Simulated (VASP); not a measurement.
AgBr, 2 atoms in the cell. Symmetry: Fm-3m, No. 225, cubic system. The conventional cell has a = 5.740 Å, b = 5.740 Å, c = 5.740 Å, α = 90.00°, β = 90.00°, γ = 90.00°. Ag (site symmetry m-3m) has 6 Br at 2.87 Å within 3.8 Å. Br (site symmetry m-3m) has 6 Ag at 2.87 Å within 3.8 Å. 

* Program: VASP 6.6.1
* Task: single point
* Functional: PBE
* Potentials or basis: VASP PAW PBE potentials, release 64 (Ag, Br)
* Cutoff: 500 eV
* k mesh: 10 × 10 × 10
* Occupations: gaussian, width 0.05 eV
* Spin: no spin polarisation
* Dipole correction: no
* Further INCAR settings: ALGO = Normal; EDIFF = 1e-06; NBANDS = 16

Potentials or basis: VASP PAW PBE potentials, release 64 (Ag, Br).

Launch:

```bash
$ cat potpaw_PBE.64/Ag/POTCAR potpaw_PBE.64/Br/POTCAR > POTCAR
$ mpirun -np 1 vasp_std > vasp.out
```

Hardware: 1 thread of AMD EPYC 7R43 64-Core Processor (Zen 3), on a shared host.

Question: Estimate the wall time of this run.

Answer: It took 26 s on 1 thread of AMD EPYC 7R43 64-Core Processor (Zen 3) (shared host), peak memory 0.15 GiB. Counts: scf iterations 12, k points 47.
